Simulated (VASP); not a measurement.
# CaMn2Bi2 (P-3m1) in VASP: further runs

Runs on CaMn2Bi2. Level: PBE. Tasks: single point.

Program: VASP 6.6.1. These are calculated values, not measurements. Logs are shortened: lines on timing, memory, paths and dates and some standing lists are left out, and cuts for length are marked.

## (1) The cell of the first run

It takes space group P-3m1 (No. 164, trigonal). Conventional cell: a = 4.687 Å, b = 4.687 Å, c = 7.830 Å, α = 90.00°, β = 90.00°, γ = 120.00°. Within 4.4 Å of Ca (site symmetry -3m) lie 6 Bi at 3.33 Å and 6 Mn at 4.02 Å. Mn (site symmetry 3m) has 4 Bi at 2.89 to 2.91 Å and 3 Mn at 3.30 Å within 3.8 Å. Bi (site symmetry 3m) has 4 Mn at 2.89 to 2.91 Å and 3 Ca at 3.33 Å within 3.8 Å.

## (2) Single point, PBE, collinear spin, antiferromagnetic start

INCAR reads:

```
SYSTEM = CaMn2Bi2
ALGO     = Normal         ! electronic algorithm
EDIFF    = 1E-7           ! SCF threshold, eV
ENCUT    = 520            ! plane-wave cutoff, eV
GGA      = PE             ! functional
ISIF     = 2              ! what is computed and relaxed
ISMEAR   = -1             ! smearing method
ISPIN    = 2              ! spin polarisation
LASPH    = .True.         ! aspherical terms in the spheres
LCHARG   = .False.        ! write CHGCAR
LMAXMIX  = 4              ! l up to which the mixer works
LORBIT   = 11             ! projections on sites
LREAL    = .False.        ! projectors in reciprocal space
LWAVE    = .False.        ! write WAVECAR
MAGMOM   = 0 2.8 -2.8 0 0 ! initial moments
NBANDS   = 45             ! bands
NELM     = 150            ! most SCF steps
PREC     = Accurate       ! precision mode
SIGMA    = 0.1            ! smearing width, eV
```

KPOINTS reads:

```
k-points
0
Gamma
  7 7 4
  0 0 0
```

POSCAR reads:

```
CaMn2Bi2
1.0
    4.6872624290      0.0000000000      0.0000000000
   -2.3436312145      4.0592879936      0.0000000000
    0.0000000000      0.0000000000      7.8304982950
Ca Mn Bi
1 2 2
Direct
    0.0000000000      0.0000000000      0.0000000000
    0.6666666667      0.3333333333      0.6207350000
    0.3333333333      0.6666666667      0.3792650000
    0.6666666667      0.3333333333      0.2488090000
    0.3333333333      0.6666666667      0.7511910000
```

Potentials or basis: VASP PAW PBE potentials, release 64 (Ca_sv, Mn_pv, Bi_d).

Launch:

```bash
cat potpaw_PBE.64/Ca_sv/POTCAR potpaw_PBE.64/Mn_pv/POTCAR potpaw_PBE.64/Bi_d/POTCAR > POTCAR
mpirun -np 1 vasp_std > vasp.out
```

OUTCAR:

```text
SYSTEM = CaMn2Bi2
   EDIFF = 1E-7
   ENCUT = 520
   GGA = PE
   ISIF = 2
   ISMEAR = -1
   ISPIN = 2
   LASPH = .True.
   LORBIT = 11
   LREAL = .False.
   NELM = 150
   PREC = Accurate

 ion  position               nearest neighbor table
   1  0.000  0.000  0.000-   5 3.33   4 3.33   5 3.33   4 3.33   4 3.33   5 3.33
   2  0.667  0.333  0.621-   5 2.89   5 2.89   5 2.89   4 2.91
   3  0.333  0.667  0.379-   4 2.89   4 2.89   4 2.89   5 2.91
   4  0.667  0.333  0.249-   3 2.89   3 2.89   3 2.89   2 2.91   1 3.33   1 3.33   1 3.33
   5  0.333  0.667  0.751-   2 2.89   2 2.89   2 2.89   3 2.91   1 3.33   1 3.33   1 3.33

  LATTYP: Found a hexagonal cell.
 ALAT       =     4.6872624290
 C/A-ratio  =     1.6705909715

  Lattice vectors:

 A1 = (   4.6872624290,   0.0000000000,   0.0000000000)
 A2 = (  -2.3436312145,   4.0592879936,   0.0000000000)
 A3 = (   0.0000000000,   0.0000000000,   7.8304982950)

Analysis of symmetry for initial positions (statically):
=====================================================================
 Subroutine PRICEL returns:
 Original cell was already a primitive cell.

 Routine SETGRP: Setting up the symmetry group for a
 hexagonal supercell.

 Subroutine GETGRP returns: Found 12 space group operations
 (whereof 12 operations were pure point group operations)
 out of a pool of 24 trial point group operations.

The static configuration has the point symmetry D_3d.

Analysis of symmetry for dynamics (positions and initial velocities):
=====================================================================
 Subroutine PRICEL returns:
 Original cell was already a primitive cell.

 Routine SETGRP: Setting up the symmetry group for a
 hexagonal supercell.

 Subroutine GETGRP returns: Found 12 space group operations
 (whereof 12 operations were pure point group operations)
 out of a pool of 24 trial point group operations.

The dynamic configuration has the point symmetry D_3d.

Analysis of structural, dynamic, and magnetic symmetry:
=====================================================================
 Subroutine PRICEL returns:
 Original cell was already a primitive cell.

 Routine SETGRP: Setting up the symmetry group for a
 hexagonal supercell.

 Subroutine GETGRP returns: Found 12 space group operations
 (whereof 12 operations were pure point group operations)
 out of a pool of 24 trial point group operations.

The overall configuration has the point symmetry D_3d.

 Subroutine INISYM returns: Found 12 space group operations
 (whereof 12 operations are pure point group operations),
 and found     1 'primitive' translations

----------------------------------------------------------------------------------------

                                     Primitive cell

  volume of cell :     148.9905

  direct lattice vectors                    reciprocal lattice vectors
     4.687262429  0.000000000  0.000000000     0.213344146  0.123174311  0.000000000
    -2.343631214  4.059287994  0.000000000     0.000000000  0.246348621  0.000000000
     0.000000000  0.000000000  7.830498295     0.000000000  0.000000000  0.127705794

  length of vectors
     4.687262429  4.687262131  7.830498295     0.246348605  0.246348621  0.127705794

  position of ions in fractional coordinates (direct lattice)
     0.000000000  0.000000000  0.000000000
     0.666666667  0.333333333  0.620735000
     0.333333333  0.666666667  0.379265000
     0.666666667  0.333333333  0.248809000
     0.333333333  0.666666667  0.751191000

  ion indices of the primitive-cell ions
   primitive index   ion index
                 1           1
                 2           2
                 3           3
                 4           4
                 5           5

----------------------------------------------------------------------------------------

 KPOINTS: k-points

Automatic generation of k-mesh.
 Grid dimensions read from file:
 generate k-points for:    7    7    4

 Generating k-lattice:

  Cartesian coordinates                     Fractional coordinates (reciprocal lattice)
     0.030477735  0.017596330  0.000000000     0.142857143  0.000000000  0.000000000
     0.000000000  0.035192660  0.000000000     0.000000000  0.142857143  0.000000000
     0.000000000  0.000000000  0.031926448     0.000000000  0.000000000  0.250000000

  Length of vectors
     0.035192658  0.035192660  0.031926448

  Shift w.r.t. Gamma in fractional coordinates (k-lattice)
     0.000000000  0.000000000  0.000000000

 Subroutine IBZKPT returns following result:
 ===========================================

 Found     28 irreducible k-points:

 Following reciprocal coordinates:
            Coordinates               Weight
  0.000000  0.000000  0.000000      1.000000
  0.142857  0.000000  0.000000      6.000000
  0.285714  0.000000  0.000000      6.000000
  0.428571  0.000000  0.000000      6.000000
  0.142857  0.142857  0.000000      6.000000
  0.285714  0.142857  0.000000     12.000000
[... 16 lines left out ...]
  0.285714  0.000000  0.500000      6.000000
  0.428571  0.000000  0.500000      6.000000
 [... further k-points ...]
   k-points           NKPTS =     28   k-points in BZ     NKDIM =     28   number of bands    NBANDS=     45
   number of dos      NEDOS =    301   number of ions     NIONS =      5
   total plane-waves  NPLWV =  77760
   dimension x,y,z NGX =    36 NGY =   36 NGZ =   60
   dimension x,y,z NGXF=    72 NGYF=   72 NGZF=  120
   ions per type =               1   2   2
   NGX,Y,Z   is equivalent  to a cutoff of  12.77, 12.77, 12.74 a.u.
   NGXF,Y,Z  is equivalent  to a cutoff of  25.54, 25.54, 25.48 a.u.
 SYSTEM =  CaMn2Bi2
   PREC   = accura    normal or accurate (medium, high low for compatibility)
   ISTART =      0    job   : 0-new  1-cont  2-samecut
   ICHARG =      2    charge: 1-file 2-atom 10-const
   ISPIN  =      2    spin polarized calculation?
   LNONCOLLINEAR =      F non collinear calculations
   LSORBIT =      F    spin-orbit coupling
   LASPH  =      T    aspherical Exc in radial PAW
   ENCUT  =  520.0 eV  38.22 Ry    6.18 a.u.   8.72  8.72 14.56*2*pi/ulx,y,z
   NELM   =    150;   NELMIN=  2; NELMDL= -5     # of ELM steps
   EDIFF  = 0.1E-06   stopping-criterion for ELM
   LREAL  =      F    real-space projection
   EDIFFG = 0.1E-05   stopping-criterion for IOM
   NSW    =      0    number of steps for IOM
   IBRION =     -1    ionic relax: 0-MD 1-quasi-New 2-CG
   NFREE  =      0    steps in history (QN), initial steepest desc. (CG)
   ISIF   =      2    stress and relaxation
   ISYM   =      2    0-nonsym 1-usesym 2-fastsym
   POTIM  = 0.5000    time-step for ionic-motion
   TEBEG  =    0.0;   TEEND  =   0.0 temperature during run
   PSTRESS=    0.0 pullay stress
   NELECT =      66.0000    total number of electrons
   NUPDOWN=      -1.0000    fix difference up-down
   EMIN   =  10.00;   EMAX   =-10.00  energy-range for DOS
   EFERMI =   0.00;   METHOD = LEGACY
   ISMEAR =    -1;   SIGMA  =   0.10  broadening in eV -4-tet -1-fermi 0-gaus
   EFERMI_NEDOS =   21; number of points for ismear=-14 and -15
   IALGO  =     38    algorithm
   IMIX   =      4    mixing-type and parameters
     AMIX     =   0.40;   BMIX     =  1.00
     AMIX_MAG =   1.60;   BMIX_MAG =  1.00
  volume/ion in A,a.u.               =      29.80       201.09
  Fermi-wavevector in a.u.,A,eV,Ry     =   1.247968  2.358317 21.190027  1.557423
  Thomas-Fermi vector in A             =   2.382076
   LORBIT       =     11    0 simple, 1 ext, 2 COOP (PROOUT), +10 PAW based schemes
   GGA     = PE    functional components
   LHFCALC =     F    Hartree Fock is set to
   AEXX    =    0.0000 exact exchange contribution
   IVDW    =     0    specifies the selected vdW correction
   LEPSILON=     F    determine dielectric tensor
   LRPA    =     F    only Hartree local field effects (RPA)
 spin polarized calculation
  energy-cutoff  :      520.00
  volume of cell :      148.99
 maximum number of plane-waves:      4032
 NGX is ok and might be reduce to    36

 number of electron      66.0000019 magnetization       0.0000000

 number of electron      66.0000019 magnetization      -0.0000000

 Free energy of the ion-electron system (eV)
  ---------------------------------------------------
  ext. energy  EPLUGINS =         0.00000000
  ---------------------------------------------------
  free energy    TOTEN  =       -27.98699945 eV

  energy without entropy =      -27.95370314  energy(sigma->0) =      -27.97035130

 E-fermi :   4.9829     XC(G=0):  -9.2841

 val. band max:        4.9320309697   @ k =   0.0000   0.0000   0.2500
 cond. band min:       5.0294133414   @ k =   0.0000   0.0000   0.0000
 fundamental gap:      0.0973823717
 Fermi energy:         4.9828551026

 spin component 1

 k-point     1 :       0.0000    0.0000    0.0000
  band No.  band energies     occupation
      1     -45.6907      1.00000
      2     -45.6907      1.00000
      3     -45.5777      1.00000
      4     -41.3670      1.00000
      5     -41.3628      1.00000
      6     -41.3627      1.00000
[... 37 lines left out ...]
     44       8.2984      0.00000
     45       8.2984      0.00000

 k-point     2 :       0.1429    0.0000    0.0000
  band No.  band energies     occupation
      1     -45.6908      1.00000
      2     -45.6908      1.00000
      3     -45.5777      1.00000
      4     -41.3670      1.00000
      5     -41.3628      1.00000
      6     -41.3628      1.00000
[... 1048 lines left out ...]
 k-point    24 :       0.4286    0.0000    0.5000
  band No.  band energies     occupation
      1     -45.6909      1.00000
      2     -45.6908      1.00000
      3     -45.5777      1.00000
      4     -41.3670      1.00000
      5     -41.3629      1.00000
      6     -41.3628      1.00000
[... 37 lines left out ...]
     44       8.3651      0.00000
     45       8.4336      0.00000

 [... further k-points ...]

 spin component 2

 k-point     1 :       0.0000    0.0000    0.0000
  band No.  band energies     occupation
      1     -45.6907      1.00000
      2     -45.6907      1.00000
      3     -45.5777      1.00000
      4     -41.3670      1.00000
      5     -41.3628      1.00000
      6     -41.3627      1.00000
[... 37 lines left out ...]
     44       8.2984      0.00000
     45       8.2984      0.00000

 k-point     2 :       0.1429    0.0000    0.0000
  band No.  band energies     occupation
      1     -45.6908      1.00000
      2     -45.6908      1.00000
      3     -45.5777      1.00000
      4     -41.3670      1.00000
      5     -41.3628      1.00000
      6     -41.3628      1.00000
[... 1048 lines left out ...]
 k-point    24 :       0.4286    0.0000    0.5000
  band No.  band energies     occupation
      1     -45.6909      1.00000
      2     -45.6908      1.00000
      3     -45.5777      1.00000
      4     -41.3670      1.00000
      5     -41.3629      1.00000
      6     -41.3628      1.00000
[... 37 lines left out ...]
     44       8.3651      0.00000
     45       8.4336      0.00000

 [... further k-points ...]

------------------------ aborting loop because EDIFF is reached ----------------------------------------

  FORCE on cell =-STRESS in cart. coord.  units (eV):
  Direction    XX          YY          ZZ          XY          YZ          ZX
  --------------------------------------------------------------------------------------
  -------------------------------------------------------------------------------------
  Total       -1.9029727     -1.9029723     -3.5653207      0.0000000      0.0000000      0.0000000
  in kB      -20.4637207    -20.4637172    -38.3398712      0.0000000      0.0000000      0.0000000
  external PRESSURE =     -26.4224364 kB  Pullay stress =       0.0000000 kB

 VOLUME and BASIS-vectors are now :
 -----------------------------------------------------------------------------
  energy-cutoff  :      520.00
  volume of cell :      148.99
      direct lattice vectors                 reciprocal lattice vectors
     4.687262429  0.000000000  0.000000000     0.213344146  0.123174311  0.000000000
    -2.343631214  4.059287994  0.000000000     0.000000000  0.246348621  0.000000000
     0.000000000  0.000000000  7.830498295     0.000000000  0.000000000  0.127705794

 POSITION                                       TOTAL-FORCE (eV/Angst)
 -----------------------------------------------------------------------------------
      0.00000      0.00000      0.00000        -0.000000      0.000000      0.000000
      2.34363      1.35310      4.86066         0.000000     -0.000000     -0.330994
     -0.00000      2.70619      2.96983        -0.000000      0.000000      0.330994
      2.34363      1.35310      1.94830         0.000000      0.000000      0.408212
     -0.00000      2.70619      5.88220        -0.000000     -0.000000     -0.408212
 -----------------------------------------------------------------------------------
    total drift:                                0.000000     -0.000000     -0.000000

  FREE ENERGIE OF THE ION-ELECTRON SYSTEM (eV)
  ---------------------------------------------------
  free  energy   TOTEN  =       -27.9869994523 eV

  energy  without entropy=      -27.9537031433  energy(sigma->0) =      -27.97035130

 total charge

# of ion       s       p       d       tot
------------------------------------------
    1        2.034   5.835   0.224   8.092
    2        0.258   6.155   4.921  11.334
    3        0.258   6.155   4.921  11.334
    4        1.434   1.666   9.887  12.987
    5        1.434   1.666   9.887  12.987
--------------------------------------------------
tot          5.416  21.475  29.841  56.733

 magnetization (x)

# of ion       s       p       d       tot
------------------------------------------
    1        0.000   0.000   0.000   0.000
    2        0.054   0.046   3.982   4.083
    3       -0.054  -0.046  -3.982  -4.083
    4       -0.003   0.019  -0.008   0.008
    5        0.003  -0.019   0.008  -0.008
--------------------------------------------------
tot          0.000   0.000  -0.000  -0.000
```

Wall time 8.4 min (1 thread of Intel Xeon (Emerald Rapids), shared host); peak memory 0.51 GiB.

What came out:

| Quantity | Value |
| --- | --- |
| Free energy | -27.9870 eV |
| Pressure | -2.6 GPa |
| Largest force | 0.408 eV/Å |
| Net moment | 0.00 μB per cell |
| Site moments | Ca +0.00; Mn +4.08, -4.08; Bi +0.01, -0.01 μB |
| Valence electrons inside the program's atomic spheres | Ca 8.09; Mn 11.33; Bi 12.99 |

Forces on the atoms (eV/Å):
```
Ca   0.000  0.000  0.000
Mn   0.000  0.000 -0.331
Mn   0.000  0.000  0.331
Bi   0.000  0.000  0.408
Bi   0.000  0.000 -0.408
```

Levels at points of the mesh, in eV from the Fermi level:
Spin up:
| k point | band 30 | band 31 | band 32 | band 33 | band 34 | band 35 | band 36 | band 37 |
| --- | --- | --- | --- | --- | --- | --- | --- | --- |
| (0.00, 0.00, 0.00) | -1.45 | -0.52 | 0.05 | 0.05 | 0.47 | 0.70 | 0.70 | 1.23 |
| (0.00, 0.00, 0.50) | -1.33 | -1.33 | -0.15 | -0.15 | 0.82 | 0.82 | 0.98 | 1.44 |
Spin down:
```tsv
k point	band 30	band 31	band 32	band 33	band 34	band 35	band 36	band 37
(0.00, 0.00, 0.00)	-1.45	-0.52	0.05	0.05	0.47	0.70	0.70	1.23
(0.00, 0.00, 0.50)	-1.33	-1.33	-0.15	-0.15	0.82	0.82	0.98	1.44
```

Caveat: the antiferromagnetic order is the one typed at the start, and another may lie lower; spin-orbit coupling is left out, which moves the levels of the heavy elements.

(Continued in part 2 of 2.)
